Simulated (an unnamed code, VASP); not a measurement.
# Two plane-wave programs on Sr3ZnGa2

File INCAR:

```
SYSTEM = Sr3ZnGa2
ALGO     = Fast           ! electronic algorithm
EDIFF    = 1E-6           ! SCF threshold, eV
EDIFFG   = -0.04          ! ionic threshold
ENCUT    = 600            ! plane-wave cutoff, eV
GGA      = PE             ! functional
IBRION   = 2              ! ionic algorithm
ISIF     = 3              ! what is computed and relaxed
ISMEAR   = 0              ! smearing method
LASPH    = .True.         ! aspherical terms in the spheres
LCHARG   = .False.        ! write CHGCAR
LREAL    = .False.        ! projectors in reciprocal space
LWAVE    = .False.        ! write WAVECAR
NELM     = 80             ! most SCF steps
NSW      = 90             ! ionic steps
PREC     = Accurate       ! precision mode
SIGMA    = 0.1            ! smearing width, eV
```

File KPOINTS:

```
k-points
0
Gamma
  3 3 4
  0 0 0
```

File POSCAR:

```
Sr3ZnGa2
1.0
    6.4935000116      0.0000000000      0.0000000000
   -3.2467500058      5.6235359694      0.0000000000
    0.0000000000      0.0000000000      3.9540082739
Sr Zn Ga
3 1 2
Direct
    0.5000000000      0.0000000000      0.5000000000
    0.5000000000      0.5000000000      0.5000000000
    0.0000000000      0.5000000000      0.5000000000
    0.0000000000      0.0000000000      0.0000000000
    0.3333333333      0.6666666667      0.0000000000
    0.6666666667      0.3333333333      0.0000000000
```

Input for the unnamed code:

```yaml
crystal:
  lattice:
    - [6.4935000116, 0.0, 0.0]
    - [-3.2467500058, 5.6235359694, 0.0]
    - [0.0, 0.0, 3.9540082739]
  atoms:
    - { symbol: Sr, position: [0.5, 0.0, 0.5] }
    - { symbol: Sr, position: [0.5, 0.5, 0.5] }
    - { symbol: Sr, position: [0.0, 0.5, 0.5] }
    - { symbol: Zn, position: [0.0, 0.0, 0.0] }
    - { symbol: Ga, position: [0.3333333333, 0.6666666667, 0.0] }
    - { symbol: Ga, position: [0.6666666667, 0.3333333333, 0.0] }
basis:
  ecutwfc: 420
kpoints:
  mp_grid: { grid: [3, 3, 4] }
hamiltonian:
  xc: pbe
scf:
  occupations: { method: gaussian, width: 0.1 }
  lower_state_search: "off"
output:
  forces: true
  stress: true
  eigenvalues: true
relax:
  adjacent_minimum: "off"
  f_tol: 0.04
  max_steps: 70
  cell: { stress_tol: 0.4 }
```

Alike in both runs: task relaxation of cell and atoms; functional PBE; k mesh 3 × 3 × 4; occupations gaussian, width 0.1 eV; no spin polarisation.

|  | VASP | unnamed code |
| --- | --- | --- |
| version | VASP 6.6.1 | unnamed code |
| potentials or method | VASP PAW PBE potentials, release 64 (Sr_sv, Zn, Ga_d) | scalar-relativistic, plane waves, PAW |
| plane-wave cutoff (eV) | 600 | 420 |
| valence electrons in the cell | 68 | 68 |

VASP gave:

```
gap on the k mesh at the Fermi level, each at its own relaxed structure (eV)  : none
relaxed volume (Å³/atom)                                                      : 41.93
relaxed length of the cell vector where the two differ most in proportion (Å) : 7.961
```

Q: What did the unnamed code give for the same quantities?

A: gap on the k mesh at the Fermi level, each at its own relaxed structure (eV): none; relaxed volume (Å³/atom): 42.10; relaxed length of the cell vector where the two differ most in proportion (Å): 7.993.

A gap of «none» marks a metal or a gap that the smearing closes.

The k mesh is coarse, so the values compare programs but aren't converged. Noted on VASP's run: the volume moved by over 15 %.

How long it took:

|  | unnamed code | VASP |
| --- | --- | --- |
| wall time | 49 s | not given |
| run on | 1 thread | 1 core |
| processor | Arm Neoverse V2 | AMD EPYC 9R45 (Zen 5) |
| launch command | `dft run input.yaml --threads 1 --pin off --max-ram 2560MiB --backend cpu --events-out ev --progress --plain --runs-dir out` | `mpirun -np 1 vasp_std > vasp.out` |

Each run was timed once on a shared host, so it is rough. The unnamed code's time covers its whole relaxation, of 11 steps. The unnamed code was a development build.
